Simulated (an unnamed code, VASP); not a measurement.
**WC: VASP beside the unnamed code**

File INCAR:

```
SYSTEM = WC
ALGO = Normal ; EDIFF = 1E-8
ENCUT = 1000 ; GGA = PE
GGA_COMPAT = .FALSE. ; ISIF = 2
ISMEAR = -1 ; LASPH = .TRUE.
LCHARG = .FALSE. ; LEFG = .TRUE.
LREAL = .FALSE. ; LWAVE = .FALSE.
NBANDS = 16 ; NELM = 120
PREC = Accurate ; SIGMA = 0.05
```

Contents of KPOINTS:

```
k-points
0
G
  13 13 12
  0 0 0
```

The input POSCAR:

```
WC
1.0
    2.9005014360      0.0000000000      0.0000000000
   -1.4502507180      2.5119079273      0.0000000000
    0.0000000000      0.0000000000      2.8290000000
W C
1 1
Direct
    0.0000000000      0.0000000000      0.0000000000
    0.6858934177      0.3474082919      0.5000000000
```

Input for the unnamed code:

```yaml
crystal:
  lattice:
    - [2.900501436, 0.0, 0.0]
    - [-1.450250718, 2.5119079273, 0.0]
    - [0.0, 0.0, 2.829]
  atoms:
    - { symbol: W, position: [0.0, 0.0, 0.0] }
    - { symbol: C, position: [0.6858934177, 0.3474082919, 0.5] }
kpoints:
  mp_grid: { grid: [13, 13, 12] }
scf:
  occupations: { method: fermi_dirac, width: 0.05 }
hamiltonian:
  xc: pbe
  pseudopotentials: { kind: paw }
output:
  forces: true
  stress: true
  eigenvalues: true
  efg: { contact_densities: true }
```

Alike in both runs: task electric field gradients; functional PBE; k mesh 13 × 13 × 12; occupations fermi-dirac, width 0.05 eV; no spin polarisation.

|  | VASP | unnamed code |
| --- | --- | --- |
| version | VASP 6.6.1 | unnamed code |
| potentials or method | VASP PAW PBE potentials, release 64 (W_sv, C_h) | PAW with the unnamed code's default frozen-core files, scalar-relativistic |
| plane-wave cutoff (eV) | 1000 | 420 |
| valence electrons in the cell | 18 | 18 |

VASP gave:

* rms of the force components (eV/Å): 0.454
* size of Vzz on the site where it differs most (V/Å²): 142.9

Question: Estimate the unnamed code's values.

Answer: rms of the force components (eV/Å): 0.453; size of Vzz on the site where it differs most (V/Å²): 138.5.

Atom by atom the forces differ by 0.001 eV/Å (rms over components). With one functional, cell and mesh, what is left measures potentials, basis and numerics.

Spin-orbit coupling is off throughout.

How long it took:

|  | VASP | unnamed code |
| --- | --- | --- |
| wall time | not given | 13 s |
| run on | 1 core | 1 thread |
| processor | Intel Xeon Platinum 8259CL (Skylake/Cascade Lake) | Arm Neoverse V2 |
| launch command | `mpirun -np 1 vasp_std > vasp.out` | `dft run input.yaml --threads 1 --pin off --max-ram 2048MiB --backend cpu --events-out ev --progress --plain --runs-dir out` |

Each run was timed once on a host shared with other jobs, which can slow it. A run may also have computed things that aren't shown. The unnamed code was a development build.
